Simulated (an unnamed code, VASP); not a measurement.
# Two plane-wave programs on Ti3C2

INCAR

```
SYSTEM = Ti3C2
  ALGO = Normal
  EDIFF = 1E-6
  ENCUT = 520
  GGA = PE
  ISIF = 2
  ISMEAR = 0
  LASPH = .TRUE.
  LCHARG = .TRUE.
  LELF = .TRUE.
  LREAL = .FALSE.
  LVHAR = .TRUE.
  LWAVE = .FALSE.
  NBANDS = 30
  NELM = 100
  PREC = Accurate
  SIGMA = 0.1
```

File KPOINTS:

```
k-points
0
G
  6 6 4
  0 0 0
```

Contents of POSCAR:

```
Ti3C2
1.0
    4.6430365900      0.0000000000      0.0000000000
   -2.3215183000      4.0209876400      0.0000000000
    0.0000000000      0.0000000000      4.0841344800
Ti C
3 2
Direct
    0.8048949600      0.1951050400      0.5000000000
    0.8048949600      0.6097899200      0.5000000000
    0.3902100800      0.1951050400      0.5000000000
    0.3333333300      0.6666666700      0.0000000000
    0.3333333300      0.6666666700      0.5000000000
```

Input for the unnamed code:

```yaml
crystal:
  lattice:
    - [4.64303659, 0.0, 0.0]
    - [-2.3215183, 4.02098764, 0.0]
    - [0.0, 0.0, 4.08413448]
  atoms:
    - { symbol: Ti, position: [0.80489496, 0.19510504, 0.5] }
    - { symbol: Ti, position: [0.80489496, 0.60978992, 0.5] }
    - { symbol: Ti, position: [0.39021008, 0.19510504, 0.5] }
    - { symbol: C, position: [0.33333333, 0.66666667, 0.0] }
    - { symbol: C, position: [0.33333333, 0.66666667, 0.5] }
basis:
  ecutwfc: 420
kpoints:
  mp_grid: { grid: [6, 6, 4] }
hamiltonian:
  xc: pbe
scf:
  occupations: { method: gaussian, width: 0.1 }
  lower_state_search: "off"
output:
  forces: true
  stress: true
  eigenvalues: true
```

Alike in both runs: task single point; functional PBE; k mesh 6 × 6 × 4; occupations gaussian, width 0.1 eV; no spin polarisation.

|  | VASP | unnamed code |
| --- | --- | --- |
| version | VASP 6.6.1 | unnamed code |
| potentials or method | VASP PAW PBE potentials, release 64 (Ti_sv, C), cutoff 520 eV | scalar-relativistic, plane waves, PAW |
| valence electrons in the cell | 44 | 44 |

The unnamed code gave:

- gap on the k mesh at the Fermi level (eV): none
- pressure (GPa): 11.3
- traceless stress, the component that is largest in VASP (GPa): -35.50
- rms of the force components (eV/Å): 4.839

Question: Estimate VASP's values.

Answer: gap on the k mesh at the Fermi level (eV): none; pressure (GPa): 14.4; traceless stress, the component that is largest in VASP (GPa): -38.58; rms of the force components (eV/Å): 5.477.

Atom by atom the forces differ by 0.639 eV/Å (rms over components). A gap of «none» marks a metal or a gap that the smearing closes. The functional is the same, so the differences come from potentials, cutoffs and numerics.

The k mesh is coarse, so the values compare programs but aren't converged.

Run times:

|  | unnamed code | VASP |
| --- | --- | --- |
| wall time | 3.9 s | not given |
| run on | 1 thread | 1 core |
| processor | Intel Xeon Platinum 8259CL (Skylake/Cascade Lake) | Intel Xeon 8259CL |
| launch command | `dft run input.yaml --threads 1 --pin off --max-ram 2560MiB --backend cpu --events-out ev --progress --plain --runs-dir out` | `mpirun -np 1 vasp_std > vasp.out` |

Each run was timed once on a host shared with other jobs, which can slow it. A run may also have computed things that aren't shown. The unnamed code was a development build.
